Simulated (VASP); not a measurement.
# Te2Mo in VASP: further runs, part 3 of 3

VASP 6.6.1. Earlier steps stand in the parts before.

**6. Single point, PBE**

INCAR

```
  PREC = Accurate
  ENCUT = 400
  EDIFF = 1E-6
  ISMEAR = 0
  SIGMA = 0.01
  LREAL = False
  LASPH = True
  NELM = 120
  ALGO = Normal
  ISIF = 2
  LWAVE = False
  LCHARG = False
  LDIPOL = True
  IDIPOL = 3
  DIPOL = 0.5 0.5 0.285
  GGA = PE
  NBANDS = 20
  GGA_COMPAT = False
  NELMDL = -8
```

KPOINTS

```
regular mesh
0
Gamma
  5 5 1
```

POSCAR

```
Te2Mo
1.0
    3.5613614769      0.0000000000      0.0000000000
   -1.7806807384      3.0842295110      0.0000000000
    0.0000000000      0.0000000000     31.5341825584
Mo Te
1 2
Direct
    0.3333333333      0.6666666667      0.2854045759
    0.6666666667      0.3333333333      0.3421377290
    0.6666666667      0.3333333333      0.2286714228
```

Potentials or basis: VASP PAW PBE potentials, release 64 (Mo_sv, Te).

On the command line:

```bash
$ cat potpaw_PBE.64/Mo_sv/POTCAR potpaw_PBE.64/Te/POTCAR > POTCAR
$ mpirun -np 1 vasp_std > vasp.out
```

OUTCAR:

```text
PREC = Accurate
   ENCUT = 400
   EDIFF = 1E-6
   ISMEAR = 0
   LREAL = False
   LASPH = True
   NELM = 120
   ISIF = 2
   GGA = PE
   NELMDL = -8

 ion  position               nearest neighbor table
   1  0.333  0.667  0.285-   2 2.73   3 2.73   2 2.73   3 2.73   2 2.73   3 2.73
   2  0.667  0.333  0.342-   1 2.73   1 2.73   1 2.73   3 3.58
   3  0.667  0.333  0.229-   1 2.73   1 2.73   1 2.73   2 3.58

  LATTYP: Found a hexagonal cell.
 ALAT       =     3.5613614769
 C/A-ratio  =     8.8545301461

  Lattice vectors:

 A1 = (   3.5613614769,   0.0000000000,   0.0000000000)
 A2 = (  -1.7806807384,   3.0842295110,   0.0000000000)
 A3 = (   0.0000000000,   0.0000000000,  31.5341825584)

Analysis of symmetry for initial positions (statically):
=====================================================================
 Subroutine PRICEL returns:
 Original cell was already a primitive cell.

 Routine SETGRP: Setting up the symmetry group for a
 hexagonal supercell.

 Subroutine GETGRP returns: Found 12 space group operations
 (whereof  6 operations were pure point group operations)
 out of a pool of 24 trial point group operations.

The static configuration has the point symmetry C_3v.
 The point group associated with its full space group is D_3h.

Analysis of symmetry for dynamics (positions and initial velocities):
=====================================================================
 Subroutine PRICEL returns:
 Original cell was already a primitive cell.

 Routine SETGRP: Setting up the symmetry group for a
 hexagonal supercell.

 Subroutine GETGRP returns: Found 12 space group operations
 (whereof  6 operations were pure point group operations)
 out of a pool of 24 trial point group operations.

The dynamic configuration has the point symmetry C_3v.
 The point group associated with its full space group is D_3h.

 Subroutine INISYM returns: Found 12 space group operations
 (whereof  6 operations are pure point group operations),
 and found     1 'primitive' translations

----------------------------------------------------------------------------------------

                                     Primitive cell

  volume of cell :     346.3732

  direct lattice vectors                    reciprocal lattice vectors
     3.561361477  0.000000000  0.000000000     0.280791491  0.162115043  0.000000000
    -1.780680738  3.084229511  0.000000000     0.000000000  0.324230086  0.000000000
     0.000000000  0.000000000 31.534182558     0.000000000  0.000000000  0.031711620

  length of vectors
     3.561361477  3.561361477 31.534182558     0.324230086  0.324230086  0.031711620

  position of ions in fractional coordinates (direct lattice)
     0.333333333  0.666666667  0.285404576
     0.666666667  0.333333333  0.342137729
     0.666666667  0.333333333  0.228671423

  ion indices of the primitive-cell ions
   primitive index   ion index
                 1           1
                 2           2
                 3           3

----------------------------------------------------------------------------------------

 KPOINTS: regular mesh

Automatic generation of k-mesh.
 Grid dimensions read from file:
 generate k-points for:    5    5    1

 Generating k-lattice:

  Cartesian coordinates                     Fractional coordinates (reciprocal lattice)
     0.056158298  0.032423009  0.000000000     0.200000000  0.000000000  0.000000000
     0.000000000  0.064846017  0.000000000     0.000000000  0.200000000  0.000000000
     0.000000000  0.000000000  0.031711620     0.000000000  0.000000000  1.000000000

  Length of vectors
     0.064846017  0.064846017  0.031711620

  Shift w.r.t. Gamma in fractional coordinates (k-lattice)
     0.000000000  0.000000000  0.000000000

 Subroutine IBZKPT returns following result:
 ===========================================

 Found      5 irreducible k-points:

 Following reciprocal coordinates:
            Coordinates               Weight
  0.000000  0.000000  0.000000      1.000000
  0.200000  0.000000  0.000000      6.000000
  0.400000  0.000000  0.000000      6.000000
  0.200000  0.200000  0.000000      6.000000
  0.400000  0.200000  0.000000      6.000000
   k-points           NKPTS =      5   k-points in BZ     NKDIM =      5   number of bands    NBANDS=     20
   number of dos      NEDOS =    301   number of ions     NIONS =      3
   total plane-waves  NPLWV = 120960
   dimension x,y,z NGX =    24 NGY =   24 NGZ =  210
   dimension x,y,z NGXF=    48 NGYF=   48 NGZF=  420
   ions per type =               1   2
   NGX,Y,Z   is equivalent  to a cutoff of  11.20, 11.20, 11.07 a.u.
   NGXF,Y,Z  is equivalent  to a cutoff of  22.41, 22.41, 22.14 a.u.
 SYSTEM =  unknown system
   PREC   = accura    normal or accurate (medium, high low for compatibility)
   ISTART =      0    job   : 0-new  1-cont  2-samecut
   ICHARG =      2    charge: 1-file 2-atom 10-const
   ISPIN  =      1    spin polarized calculation?
   LNONCOLLINEAR =      F non collinear calculations
   LSORBIT =      F    spin-orbit coupling
   LASPH  =      T    aspherical Exc in radial PAW
   ENCUT  =  400.0 eV  29.40 Ry    5.42 a.u.   5.81  5.81 51.42*2*pi/ulx,y,z
   NELM   =    120;   NELMIN=  2; NELMDL= -8     # of ELM steps
   EDIFF  = 0.1E-05   stopping-criterion for ELM
   LREAL  =      F    real-space projection
   EDIFFG = 0.1E-04   stopping-criterion for IOM
   NSW    =      0    number of steps for IOM
   IBRION =     -1    ionic relax: 0-MD 1-quasi-New 2-CG
   NFREE  =      0    steps in history (QN), initial steepest desc. (CG)
   ISIF   =      2    stress and relaxation
   ISYM   =      2    0-nonsym 1-usesym 2-fastsym
   POTIM  = 0.5000    time-step for ionic-motion
   TEBEG  =    0.0;   TEEND  =   0.0 temperature during run
   PSTRESS=    0.0 pullay stress
   NELECT =      26.0000    total number of electrons
   NUPDOWN=      -1.0000    fix difference up-down
   EMIN   =  10.00;   EMAX   =-10.00  energy-range for DOS
   EFERMI =   0.00;   METHOD = LEGACY
   ISMEAR =     0;   SIGMA  =   0.01  broadening in eV -4-tet -1-fermi 0-gaus
   EFERMI_NEDOS =   21; number of points for ismear=-14 and -15
   IALGO  =     38    algorithm
   IMIX   =      4    mixing-type and parameters
     AMIX     =   0.40;   BMIX     =  1.00
     AMIX_MAG =   1.60;   BMIX_MAG =  1.00
  volume/ion in A,a.u.               =     115.46       779.15
  Fermi-wavevector in a.u.,A,eV,Ry     =   0.690586  1.305019  6.488743  0.476909
  Thomas-Fermi vector in A             =   1.771996
   LORBIT       =      0    0 simple, 1 ext, 2 COOP (PROOUT), +10 PAW based schemes
   GGA     = PE    functional components
   LHFCALC =     F    Hartree Fock is set to
   AEXX    =    0.0000 exact exchange contribution
   IVDW    =     0    specifies the selected vdW correction
   LEPSILON=     F    determine dielectric tensor
   LRPA    =     F    only Hartree local field effects (RPA)
 non-spin polarized calculation
 Gauss-broadening in eV      SIGMA  =   0.01
  energy-cutoff  :      400.00
  volume of cell :      346.37
 maximum number of plane-waves:      6334
 NGX is ok and might be reduce to    24
   NGX = 11   NGY = 11   NGZ =103

 dipolmoment           0.000000      0.000000     -0.000011 electrons x Angstroem

 number of electron      25.9999999 magnetization

 dipolmoment           0.000000      0.000000      0.000007 electrons x Angstroem

 Free energy of the ion-electron system (eV)
  ---------------------------------------------------
  ext. energy  EPLUGINS =         0.00000000
  ---------------------------------------------------
  free energy    TOTEN  =       -18.01320020 eV

  energy without entropy =      -18.01320020  energy(sigma->0) =      -18.01320020

 E-fermi :  -2.0954     XC(G=0):  -2.6673

 val. band max:       -2.2923435868   @ k =   0.4000   0.2000   0.0000
 cond. band min:      -0.8472724282   @ k =   0.4000   0.2000   0.0000
 fundamental gap:      1.4450711586
 Fermi energy:        -2.0953989763

 k-point     1 :       0.0000    0.0000    0.0000
  band No.  band energies     occupation
      1     -62.7966      2.00000
      2     -36.9456      2.00000
      3     -36.8500      2.00000
      4     -36.8500      2.00000
      5     -14.6624      2.00000
      6     -13.6771      2.00000
[... 104 lines left out ...]
     19       4.4346      0.00000
     20       4.8810      0.00000

------------------------ aborting loop because EDIFF is reached ----------------------------------------

 vacuum level on the upper side and lower side of the slab       (xc-potential included)        -0.006        -0.006

  FORCE on cell =-STRESS in cart. coord.  units (eV):
  Direction    XX          YY          ZZ          XY          YZ          ZX
  --------------------------------------------------------------------------------------
  -------------------------------------------------------------------------------------
  Total        0.1185768      0.1185768      0.7343222      0.0000000      0.0000000      0.0000000
  in kB        0.5484865      0.5484865      3.3966666      0.0000000      0.0000000      0.0000000
  external PRESSURE =       1.4978799 kB  Pullay stress =       0.0000000 kB

 VOLUME and BASIS-vectors are now :
 -----------------------------------------------------------------------------
  energy-cutoff  :      400.00
  volume of cell :      346.37
      direct lattice vectors                 reciprocal lattice vectors
     3.561361477  0.000000000  0.000000000     0.280791491  0.162115043  0.000000000
    -1.780680738  3.084229511  0.000000000     0.000000000  0.324230086  0.000000000
     0.000000000  0.000000000 31.534182558     0.000000000  0.000000000  0.031711620

 POSITION                                       TOTAL-FORCE (eV/Angst)
 -----------------------------------------------------------------------------------
     -0.00000      2.05615      9.00000        -0.000000     -0.000000     -0.000000
      1.78068      1.02808     10.78903         0.000000      0.000000      0.236252
      1.78068      1.02808      7.21097         0.000000      0.000000     -0.236252
 -----------------------------------------------------------------------------------
    total drift:                                0.000001     -0.000000      0.000124

  FREE ENERGIE OF THE ION-ELECTRON SYSTEM (eV)
  ---------------------------------------------------
  free  energy   TOTEN  =       -18.0132002028 eV

  energy  without entropy=      -18.0132002028  energy(sigma->0) =      -18.01320020

 vacuum level on the upper side and lower side of the slab         2.783         2.783
```

OSZICAR:

```text
N       E                     dE             d eps       ncg     rms          rms(c)
[... 17 lines left out ...]
DAV:  18    -0.180129701492E+02   -0.19175E-03   -0.66803E-05   224   0.256E-02    0.875E-03
DAV:  19    -0.180130504297E+02   -0.80280E-04   -0.82116E-06   260   0.978E-03    0.529E-03
DAV:  20    -0.180131390648E+02   -0.88635E-04   -0.40496E-06   196   0.637E-03    0.324E-03
DAV:  21    -0.180131727429E+02   -0.33678E-04   -0.53636E-07   204   0.215E-03    0.169E-03
DAV:  22    -0.180131908924E+02   -0.18150E-04   -0.50398E-07   180   0.172E-03    0.128E-03
DAV:  23    -0.180131971463E+02   -0.62539E-05   -0.11033E-07   188   0.101E-03    0.648E-04
DAV:  24    -0.180131992586E+02   -0.21123E-05   -0.27882E-08   136   0.552E-04    0.410E-04
DAV:  25    -0.180132002028E+02   -0.94419E-06   -0.10049E-08   140   0.429E-04
   1 F= -.18013200E+02 E0= -.18013200E+02  d E =-.479795-171
```

Wall time 54 s (1 thread of Intel Xeon 8481C, shared host); peak memory 0.33 GiB.

What came out:

- Free energy: -18.0132 eV
- Largest force: 0.236 eV/Å
- Band gap on the k mesh: 1.45 eV

Forces in eV/Å, atoms in the order of the input:
```
Mo   0.000  0.000  0.000
Te   0.000  0.000  0.236
Te   0.000  0.000 -0.236
```

Caveat: spin-orbit coupling is left out, which moves the levels of the heavy elements.

**7. Summary**

```csv
k mesh,smearing,gap on the mesh (eV),largest force (eV/Å)
6 × 6 × 1,fermi-dirac 0.2 eV,1.05,0.26
"6 × 6 × 1, shifted",gaussian 0.01 eV,1.35,0.24
6 × 6 × 1,fermi-dirac 0.05 eV,1.04,0.25
4 × 4 × 1,gaussian 0.01 eV,1.70,0.25
5 × 5 × 1,gaussian 0.01 eV,1.45,0.24
```

Alike in all rows: task single point; level PBE; potentials or basis VASP PAW PBE potentials, release 64 (Mo_sv, Te); no spin polarisation; cell as given; cutoff (eV) 400.

Caveats: some runs use coarse meshes; spin-orbit coupling is left out, which moves the levels of the heavy elements.

Absolute energies hang on the potentials; compare differences alone.
